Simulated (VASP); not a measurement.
A run of VASP 6.6.1:

INCAR

```
SYSTEM = AlP
PREC = Accurate
ENCUT = 400
EDIFF = 1E-6
ISMEAR = 0
SIGMA = 0.05
LREAL = .FALSE.
LASPH = .TRUE.
NELM = 120
ALGO = Normal
ISIF = 2
LWAVE = .FALSE.
LCHARG = .FALSE.
LDIPOL = .TRUE.
IDIPOL = 3
DIPOL = 0.5 0.5 0.315
GGA = PE
IVDW = 12
NBANDS = 16
GGA_COMPAT = .FALSE.
NELMDL = -8
```

The input KPOINTS:

```
regular mesh
0
G
  9 9 1
  0 0 0
```

POSCAR

```
AlP
1.0
    3.9268567194      0.0000000000      0.0000000000
   -1.9634283597      3.4007576761      0.0000000000
    0.0000000000      0.0000000000     17.5035401917
Al P
2 2
Direct
    0.3333333333      0.6666666667      0.2570908485
    0.5000000000      1.3333333333      0.3723768476
    0.6666666667      0.3333333333      0.2232639791
    0.1666666667      1.6666666667      0.4062062823
```

Potentials or basis: VASP PAW PBE potentials, release 64 (Al, P).

The run is started by

```console
$ cat potpaw_PBE.64/Al/POTCAR potpaw_PBE.64/P/POTCAR > POTCAR
$ mpirun -np 1 vasp_std > vasp.out
```

Hardware: 1 thread of Intel Xeon 8481C, on a shared host.

Task: Estimate the wall time of this run.

Result: Run time: 2.9 min on 1 thread of Intel Xeon 8481C, on a shared host, peak memory 0.34 GiB. Counts: scf iterations 25, k points 41.
